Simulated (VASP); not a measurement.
Wanted: the native input for a VASP 6.6.1 run.

```yaml
Task: relaxation of cell and atoms
Functional: PBE
Potentials_or_basis: VASP PAW PBE potentials, release 64 (Ge_d, Te, O)
Cutoff: 600 eV
k_mesh: 4 × 4 × 4
Occupations: gaussian, width 0.1 eV
Spin: no spin polarisation
Dipole_correction: no
Further_INCAR_settings: ALGO = Normal; EDIFF = 1e-06; IBRION = 2; EDIFFG = -0.04; NSW = 90; ISIF = 3
```

The structure of Ge2TeO3 lies in POSCAR:

```
Ge2TeO3
1.0
    4.4148477300      0.0000000000      0.0000000000
    0.0000000000      4.4148477300      0.0000000000
    0.0000000000      0.0000000000      5.8175235500
Ge Te O
2 1 3
Direct
    0.5000000000      0.0000000000      0.0000000000
    0.0000000000      0.5000000000      0.0000000000
    0.5000000000      0.5000000000      0.0000000000
    0.5000000000      0.0000000000      0.5000000000
    0.0000000000      0.5000000000      0.5000000000
    0.0000000000      0.0000000000      0.5000000000
```

The cell was generated, and may not be a known phase.

These files were run (other wordings do the same):

INCAR

```
SYSTEM = Ge2TeO3
PREC = Accurate
ENCUT = 600
EDIFF = 1E-6
ISMEAR = 0
SIGMA = 0.1
LREAL = .False.
LASPH = .True.
NELM = 60
ALGO = Normal
ISIF = 3
LWAVE = .False.
LCHARG = .False.
GGA = PE
IBRION = 2
NSW = 90
EDIFFG = -0.04
```

KPOINTS

```
Automatic mesh
0
Gamma
  4 4 4
  0 0 0
```

Potentials or basis: VASP PAW PBE potentials, release 64 (Ge_d, Te, O).

Run with:

```bash
$ cat potpaw_PBE.64/Ge_d/POTCAR potpaw_PBE.64/Te/POTCAR potpaw_PBE.64/O/POTCAR > POTCAR
$ mpirun -np 1 vasp_std > vasp.out
```

Results of the run:

```json
{
 "Relaxed volume": "18.76 Å³/atom",
 "Relaxed cell": "a = 5.575 Å, b = 5.575 Å, c = 3.622 Å, α = 90.00°, β = 90.00°, γ = 90.00°",
 "Space group after relaxing (to 0.1 Å)": "P4/mmm (No. 123)",
 "Pressure after relaxing": "0.0 GPa",
 "Band gap on the k mesh": "zero (bands 26 and 27 overlap by 0.77 eV)"
}
```

Caveat: a cell axis changed by over 15 % at a fixed basis, so the end point is rough; spin-orbit coupling is left out, which moves the levels of the heavy elements.

Wall time 37 min on 1 thread of Oxide Virtual Turin-like Processor (shared host), peak memory 0.26 GiB.
